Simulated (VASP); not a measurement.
# B (P-1) in VASP: single point with PBE

Aim: the single point of B with PBE.

Program: VASP 6.6.1. These are calculated values, not measurements. Logs are shortened: lines on timing, memory, paths and dates and some standing lists are left out, and cuts for length are marked.

## 1. The cell of the first run

The typed cell holds 4 atoms: a = 2.861 Å, b = 3.151 Å, c = 3.298 Å, α = 88.96°, β = 89.98°, γ = 117.00°.

The cell was generated, and may not be a known phase.

## 2. Single point, PBE

The input, INCAR:

```
SYSTEM = B
PREC = Accurate ; ENCUT = 500
EDIFF = 1E-6 ; ISMEAR = 0
SIGMA = 0.1 ; LREAL = .False.
LASPH = .True. ; NELM = 120
ALGO = Normal ; ISIF = 2
LWAVE = .False. ; LCHARG = .False.
GGA = PE ; NBANDS = 14
GGA_COMPAT = .False.
```

The input, KPOINTS:

```
Automatic mesh
0
Gamma
  6 6 6
  0 0 0
```

The input, POSCAR:

```
B
1.0
    2.8145819007     -0.4984545109     -0.1303957355
   -0.9027163367      2.9622661010      0.5843260992
    0.0520827786     -0.5614713533      3.2498871462
B
4
Direct
    0.7157095256      0.7155276005      0.8143201921
    1.0365919874      0.3571827114      0.6945497828
    0.8562354234      0.9969409164      0.2774750629
    0.1771160536      0.6385917517      0.1577079922
```

Potentials or basis: VASP PAW PBE potentials, release 64 (B).

Run with:

```
cat potpaw_PBE.64/B/POTCAR > POTCAR
mpirun -np 1 vasp_std > vasp.out
```

OUTCAR:

```text
SYSTEM = B
   PREC = Accurate
   ENCUT = 500
   EDIFF = 1E-6
   ISMEAR = 0
   LREAL = .False.
   LASPH = .True.
   NELM = 120
   ISIF = 2
   GGA = PE

 ion  position               nearest neighbor table
   1  0.716  0.716  0.814-   3 1.73   2 1.80   2 1.80   4 1.83   4 1.83   2 1.84   3 1.92
   2  0.037  0.357  0.695-   3 1.72   4 1.73   1 1.80   1 1.80   1 1.84   4 1.92   3 2.15
   3  0.856  0.997  0.277-   2 1.72   1 1.73   4 1.80   4 1.80   4 1.84   1 1.92   2 2.15
   4  0.177  0.639  0.158-   2 1.73   3 1.80   3 1.80   1 1.83   1 1.83   3 1.84   2 1.92

  LATTYP: Found a triclinic cell.
 ALAT       =     3.1514051196
 B/A-ratio  =     2.0480715658
 C/A-ratio  =     0.9079604762
 COS(alpha) =     0.0001295058
 COS(beta)  =     0.4539638233
 COS(gamma) =     0.7659953478

  Lattice vectors:

 A1 = (  -0.9027163367,   2.9622661010,   0.5843260992)
 A2 = (   0.9570664487,   5.9875490444,  -2.2116306833)
 A3 = (  -2.8145819007,   0.4984545109,   0.1303957355)

Analysis of symmetry for initial positions (statically):
=====================================================================
 Subroutine PRICEL returns:
 Original cell was already a primitive cell.

 Routine SETGRP: Setting up the symmetry group for a
 triclinic supercell.

 Subroutine GETGRP returns: Found  2 space group operations
 (whereof  1 operations were pure point group operations)
 out of a pool of  2 trial point group operations.

The static configuration has the point symmetry C_1 .
 The point group associated with its full space group is S_2 .

Analysis of symmetry for dynamics (positions and initial velocities):
=====================================================================
 Subroutine PRICEL returns:
 Original cell was already a primitive cell.

 Routine SETGRP: Setting up the symmetry group for a
 triclinic supercell.

 Subroutine GETGRP returns: Found  2 space group operations
 (whereof  1 operations were pure point group operations)
 out of a pool of  2 trial point group operations.

The dynamic configuration has the point symmetry C_1 .
 The point group associated with its full space group is S_2 .

 Subroutine INISYM returns: Found  2 space group operations
 (whereof  1 operations are pure point group operations),
 and found     1 'primitive' translations

----------------------------------------------------------------------------------------

                                     Primitive cell

  volume of cell :      26.4960

  direct lattice vectors                    reciprocal lattice vectors
     2.814581901 -0.498454511 -0.130395735     0.375721226  0.111871927  0.013306393
    -0.902716337  2.962266101  0.584326099     0.063901488  0.345480899  0.058663410
     0.052082779 -0.561471353  3.249887146     0.003585706 -0.057628427  0.297689271

  length of vectors
     2.861351293  3.151405120  3.298443445     0.392248426  0.356204783  0.303237193

  position of ions in fractional coordinates (direct lattice)
     0.715709526  0.715527601  0.814320192
     0.036591987  0.357182711  0.694549783
     0.856235423  0.996940916  0.277475063
     0.177116054  0.638591752  0.157707992

  ion indices of the primitive-cell ions
   primitive index   ion index
                 1           1
                 2           2
                 3           3
                 4           4

----------------------------------------------------------------------------------------

 KPOINTS: Automatic mesh

Automatic generation of k-mesh.
 Grid dimensions read from file:
 generate k-points for:    6    6    6

 Generating k-lattice:

  Cartesian coordinates                     Fractional coordinates (reciprocal lattice)
     0.062620204  0.018645321  0.002217732     0.166666667 -0.000000000  0.000000000
     0.010650248  0.057580150  0.009777235    -0.000000000  0.166666667  0.000000000
     0.000597618 -0.009604738  0.049614879    -0.000000000  0.000000000  0.166666667

  Length of vectors
     0.065374738  0.059367464  0.050539532

  Shift w.r.t. Gamma in fractional coordinates (k-lattice)
     0.000000000  0.000000000  0.000000000

 Subroutine IBZKPT returns following result:
 ===========================================

 Found    112 irreducible k-points:

 Following reciprocal coordinates:
            Coordinates               Weight
  0.000000  0.000000  0.000000      1.000000
  0.166667 -0.000000 -0.000000      2.000000
  0.333333 -0.000000 -0.000000      2.000000
  0.500000  0.000000  0.000000      1.000000
 -0.000000  0.166667  0.000000      2.000000
  0.166667  0.166667  0.000000      2.000000
[... 16 lines left out ...]
  0.333333 -0.000000  0.166667      2.000000
  0.500000  0.000000  0.166667      2.000000
 [... further k-points ...]
   k-points           NKPTS =    112   k-points in BZ     NKDIM =    112   number of bands    NBANDS=     14
   number of dos      NEDOS =    301   number of ions     NIONS =      4
   total plane-waves  NPLWV =  13824
   dimension x,y,z NGX =    24 NGY =   24 NGZ =   24
   dimension x,y,z NGXF=    48 NGYF=   48 NGZF=   48
   ions per type =               4
   NGX,Y,Z   is equivalent  to a cutoff of  13.94, 12.66, 12.10 a.u.
   NGXF,Y,Z  is equivalent  to a cutoff of  27.89, 25.32, 24.19 a.u.
 SYSTEM =  B
   PREC   = accura    normal or accurate (medium, high low for compatibility)
   ISTART =      0    job   : 0-new  1-cont  2-samecut
   ICHARG =      2    charge: 1-file 2-atom 10-const
   ISPIN  =      1    spin polarized calculation?
   LNONCOLLINEAR =      F non collinear calculations
   LSORBIT =      F    spin-orbit coupling
   LASPH  =      T    aspherical Exc in radial PAW
   ENCUT  =  500.0 eV  36.75 Ry    6.06 a.u.   5.22  5.75  6.01*2*pi/ulx,y,z
   NELM   =    120;   NELMIN=  2; NELMDL= -5     # of ELM steps
   EDIFF  = 0.1E-05   stopping-criterion for ELM
   LREAL  =      F    real-space projection
   EDIFFG = 0.1E-04   stopping-criterion for IOM
   NSW    =      0    number of steps for IOM
   IBRION =     -1    ionic relax: 0-MD 1-quasi-New 2-CG
   NFREE  =      0    steps in history (QN), initial steepest desc. (CG)
   ISIF   =      2    stress and relaxation
   ISYM   =      2    0-nonsym 1-usesym 2-fastsym
   POTIM  = 0.5000    time-step for ionic-motion
   TEBEG  =    0.0;   TEEND  =   0.0 temperature during run
   PSTRESS=    0.0 pullay stress
   NELECT =      12.0000    total number of electrons
   NUPDOWN=      -1.0000    fix difference up-down
   EMIN   =  10.00;   EMAX   =-10.00  energy-range for DOS
   EFERMI =   0.00;   METHOD = LEGACY
   ISMEAR =     0;   SIGMA  =   0.10  broadening in eV -4-tet -1-fermi 0-gaus
   EFERMI_NEDOS =   21; number of points for ismear=-14 and -15
   IALGO  =     38    algorithm
   IMIX   =      4    mixing-type and parameters
     AMIX     =   0.40;   BMIX     =  1.00
     AMIX_MAG =   1.60;   BMIX_MAG =  1.00
  volume/ion in A,a.u.               =       6.62        44.70
  Fermi-wavevector in a.u.,A,eV,Ry     =   1.257212  2.375786 21.505115  1.580581
  Thomas-Fermi vector in A             =   2.390882
   LORBIT       =      0    0 simple, 1 ext, 2 COOP (PROOUT), +10 PAW based schemes
   GGA     = PE    functional components
   LHFCALC =     F    Hartree Fock is set to
   AEXX    =    0.0000 exact exchange contribution
   IVDW    =     0    specifies the selected vdW correction
   LEPSILON=     F    determine dielectric tensor
   LRPA    =     F    only Hartree local field effects (RPA)
 non-spin polarized calculation
 Gauss-broadening in eV      SIGMA  =   0.10
  energy-cutoff  :      500.00
  volume of cell :       26.50
 maximum number of plane-waves:       690
 NGX is ok and might be reduce to    24

 number of electron      12.0000000 magnetization

 Free energy of the ion-electron system (eV)
  ---------------------------------------------------
  ext. energy  EPLUGINS =         0.00000000
  ---------------------------------------------------
  free energy    TOTEN  =       -25.94737032 eV

  energy without entropy =      -25.94554168  energy(sigma->0) =      -25.94645600

 E-fermi :   8.1508     XC(G=0): -12.1576

 val. band max:        8.0401639197   @ k =   0.5000   0.1667   0.0000
 cond. band min:       8.1513487652   @ k =   0.3333   0.5000  -0.0000
 fundamental gap:      0.1111848455
 Fermi energy:         8.1507855589

 k-point     1 :       0.0000    0.0000    0.0000
  band No.  band energies     occupation
      1      -9.1987      2.00000
      2      -0.3878      2.00000
      3       2.8852      2.00000
      4       4.6957      2.00000
      5       4.8245      2.00000
      6       4.8772      2.00000
      7       9.1152      0.00000
      8      12.6916      0.00000
      9      14.0255      0.00000
     10      14.7466      0.00000
     11      15.5803      0.00000
     12      16.6208      0.00000
     13      18.1553      0.00000
     14      18.6987      0.00000

 k-point     2 :       0.1667   -0.0000   -0.0000
  band No.  band energies     occupation
      1      -8.7089      2.00000
      2      -0.0135      2.00000
      3       1.7959      2.00000
      4       3.4920      2.00000
      5       3.7790      2.00000
      6       5.5141      2.00000
      7       8.7831      0.00000
      8      12.5806      0.00000
      9      14.7641      0.00000
     10      15.1582      0.00000
     11      16.2136      0.00000
     12      16.9848      0.00000
     13      17.5311      0.00000
     14      19.8592      0.00000

 k-point     3 :       0.3333   -0.0000   -0.0000
  band No.  band energies     occupation
      1      -7.2654      2.00000
      2      -1.5389      2.00000
      3       0.8927      2.00000
      4       2.6973      2.00000
      5       3.6143      2.00000
      6       4.7520      2.00000
      7       8.9128      0.00000
      8      10.6961      0.00000
      9      14.0751      0.00000
     10      15.9175      0.00000
     11      16.6691      0.00000
     12      18.0635      0.00000
     13      19.4802      0.00000
     14      20.3656      0.00000

 k-point     4 :       0.5000    0.0000    0.0000
  band No.  band energies     occupation
      1      -5.4342      2.00000
      2      -4.1313      2.00000
      3       1.2216      2.00000
      4       2.7980      2.00000
      5       3.2109      2.00000
      6       4.9898      2.00000
      7       7.8361      1.99999
      8      10.1419      0.00000
      9      14.2474      0.00000
     10      15.6764      0.00000
     11      16.6058      0.00000
     12      18.0001      0.00000
     13      20.8040      0.00000
     14      22.8361      0.00000

 k-point     5 :      -0.0000    0.1667    0.0000
  band No.  band energies     occupation
      1      -8.7953      2.00000
      2      -0.1764      2.00000
      3       0.9529      2.00000
      4       3.5283      2.00000
      5       4.0110      2.00000
      6       7.5389      2.00000
      7      10.4089      0.00000
      8      11.2175      0.00000
      9      11.9346      0.00000
     10      14.9268      0.00000
     11      15.6807      0.00000
[... 276 lines left out ...]
 k-point    22 :       0.1667   -0.0000    0.1667
  band No.  band energies     occupation
      1      -8.4368      2.00000
      2      -1.5601      2.00000
      3       2.2064      2.00000
      4       3.4761      2.00000
      5       4.2396      2.00000
      6       6.2687      2.00000
      7       9.3240      0.00000
      8      12.9665      0.00000
      9      13.1680      0.00000
     10      14.0279      0.00000
     11      16.4421      0.00000
     12      17.1899      0.00000
     13      18.9636      0.00000
     14      19.3557      0.00000

 k-point    23 :       0.3333   -0.0000    0.1667
  band No.  band energies     occupation
      1      -7.0109      2.00000
      2      -1.2636      2.00000
      3      -0.1512      2.00000
      4       2.3425      2.00000
      5       3.4406      2.00000
      6       4.7874      2.00000
      7      10.2683      0.00000
      8      11.5499      0.00000
      9      12.5245      0.00000
     10      14.4453      0.00000
     11      17.8846      0.00000
     12      19.1252      0.00000
     13      19.9450      0.00000
     14      22.0095      0.00000

 k-point    24 :       0.5000    0.0000    0.1667
  band No.  band energies     occupation
      1      -5.1773      2.00000
      2      -3.8428      2.00000
      3       0.6148      2.00000
      4       2.2396      2.00000
      5       2.9996      2.00000
      6       3.8172      2.00000
      7       9.5242      0.00000
      8      11.7480      0.00000
      9      12.6432      0.00000
     10      14.8994      0.00000
     11      17.7446      0.00000
     12      19.5177      0.00000
     13      21.1060      0.00000
     14      23.4035      0.00000

 [... further k-points ...]

------------------------ aborting loop because EDIFF is reached ----------------------------------------

  FORCE on cell =-STRESS in cart. coord.  units (eV):
  Direction    XX          YY          ZZ          XY          YZ          ZX
  --------------------------------------------------------------------------------------
  -------------------------------------------------------------------------------------
  Total        0.0072558      0.0346006      0.0163335      0.0040692      0.0063013     -0.0066880
  in kB        0.4387478      2.0922533      0.9876658      0.2460604      0.3810283     -0.4044152
  external PRESSURE =       1.1728889 kB  Pullay stress =       0.0000000 kB

 VOLUME and BASIS-vectors are now :
 -----------------------------------------------------------------------------
  energy-cutoff  :      500.00
  volume of cell :       26.50
      direct lattice vectors                 reciprocal lattice vectors
     2.814581901 -0.498454511 -0.130395735     0.375721226  0.111871927  0.013306393
    -0.902716337  2.962266101  0.584326099     0.063901488  0.345480899  0.058663410
     0.052082779 -0.561471353  3.249887146     0.003585706 -0.057628427  0.297689271

 POSITION                                       TOTAL-FORCE (eV/Angst)
 -----------------------------------------------------------------------------------
      1.41092      1.30562      2.97122        -0.001322     -0.003350     -0.000717
     -0.18327      0.64986      2.46115        -0.001518      0.002444     -0.003880
      1.52444      2.37062      1.37265         0.001518     -0.002444      0.003880
     -0.06975      1.71485      0.86258         0.001322      0.003350      0.000717
 -----------------------------------------------------------------------------------
    total drift:                               -0.000059     -0.000999      0.000532

  FREE ENERGIE OF THE ION-ELECTRON SYSTEM (eV)
  ---------------------------------------------------
  free  energy   TOTEN  =       -25.9473703155 eV

  energy  without entropy=      -25.9455416757  energy(sigma->0) =      -25.94645600
```

Wall time 27 s (1 thread of Intel Xeon 8481C, shared host); peak memory 0.14 GiB.

Results:

| Property | Result |
| --- | --- |
| Free energy | -25.9474 eV |
| Pressure | 0.1 GPa |
| Largest force | 0.005 eV/Å |
| Band gap on the k mesh | zero (bands 6 and 7 overlap by 2.36 eV) |

Forces on the atoms (eV/Å):
```
B   -0.001 -0.003 -0.001
B   -0.002  0.002 -0.004
B    0.002 -0.002  0.004
B    0.001  0.003  0.001
```

Caveat: the k points lie up to 0.41 Å⁻¹ apart, too coarse for converged energies and pressures of a metal.

The gap in the log of VASP goes by the Fermi energy; the results here count the filled bands.